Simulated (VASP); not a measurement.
Write the native input for VASP 6.6.1 that does the following.

- Task: single point
- Functional: PBE
- Potentials or basis: VASP PAW PBE potentials, release 64 (Ac, P)
- Cutoff: 500 eV
- k mesh: 10 × 10 × 10
- Occupations: gaussian, width 0.05 eV
- Spin: no spin polarisation
- Dipole correction: no
- Further INCAR settings: ALGO = Normal; EDIFF = 1e-06; NBANDS = 15

The structure of AcP lies in POSCAR:

```
AcP
1.0
    4.2817313188      0.0000000000      0.0000000000
   -2.1408656594      3.7080880943      0.0000000000
    0.0000000000      0.0000000000      3.9136269445
Ac P
1 1
Direct
    0.0000000000      0.0000000000      0.0000000000
    0.6666666667      0.3333333333      0.5000000000
```

These files were run (other wordings do the same):

INCAR

```
ALGO     = Normal         # electronic algorithm
EDIFF    = 1E-6           # SCF threshold, eV
ENCUT    = 500            # plane-wave cutoff, eV
GGA      = PE             # functional
GGA_COMPAT= False        
ISIF     = 2              # what is computed and relaxed
ISMEAR   = 0              # smearing method
LASPH    = True           # aspherical terms in the spheres
LCHARG   = True           # write CHGCAR
LELF     = True           # ELF
LMAXMIX  = 6              # l up to which the mixer works
LREAL    = False          # projectors in reciprocal space
LVHAR    = True         
LWAVE    = False          # write WAVECAR
NBANDS   = 15             # bands
NELM     = 200            # most SCF steps
PREC     = Accurate       # precision mode
SIGMA    = 0.05           # smearing width, eV
```

KPOINTS

```
k-points
0
Gamma
  10 10 10
```

Potentials or basis: VASP PAW PBE potentials, release 64 (Ac, P).

Run with:

```sh
$ cat potpaw_PBE.64/Ac/POTCAR potpaw_PBE.64/P/POTCAR > POTCAR
$ mpirun -np 1 vasp_std > vasp.out
```

It gave:

```yaml
Pressure: -0.1 GPa
Band_gap_on_the_k_mesh: 0.12 eV
```

Caveat: spin-orbit coupling is left out, which moves the levels of the heavy elements.

Wall time 2 min on 1 thread of Intel Xeon 8259CL, with other jobs on the host, peak memory 0.25 GiB.
